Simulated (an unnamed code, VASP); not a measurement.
One calculation of Si, two programs

```
Si
1.0
    14.00000    0.00000    0.00000
     0.00000   14.40000    0.00000
     0.00000    0.00000   14.80000
Si
1
Direct
  0.50000 0.50000 0.50000
```

Alike in both runs: task single point; functional RPBE; k mesh 1 × 1 × 1; occupations fermi-dirac, width 0.01 eV; collinear spin.

|  | VASP | unnamed code |
| --- | --- | --- |
| version | VASP 6.6.1 | unnamed code |
| potentials or method | VASP PAW PBE potentials, release 64 (Si), cutoff 520 eV | plane waves (420 eV) with PAW, scalar-relativistic |
| valence electrons in the cell | 4 | 4 |

|  | VASP | unnamed code | unnamed code less VASP |
| --- | --- | --- | --- |
| net moment per atom (μB) | 2.00 | 2.00 | 0.000 |
| size of the moment on the site where the two differ most (μB) | 0.58 | 2.00 | +1.424 |

VASP's potentials were made for PBE, not for RPBE. Site moments also hang on the region over which each program counts them. The unnamed code's warnings: negative dielectric reading, stability check not made.

Run times:

|  | VASP | unnamed code |
| --- | --- | --- |
| wall time | not given | 116 s |
| run on | 1 core | 4 threads |
| processor | Intel Xeon Platinum 8488C (Sapphire Rapids) | Arm Neoverse V1 |
| launch command | `mpirun -np 1 vasp_gam > vasp.out` | `dft run input.yaml --threads 4 --pin off --max-ram 8192MiB --backend cpu --events-out ev --progress --plain --runs-dir out` |

Each run was timed once on a shared host, so it is rough. A time includes anything else that the run computed. The unnamed code was a development build. These times show the scale of the cost.
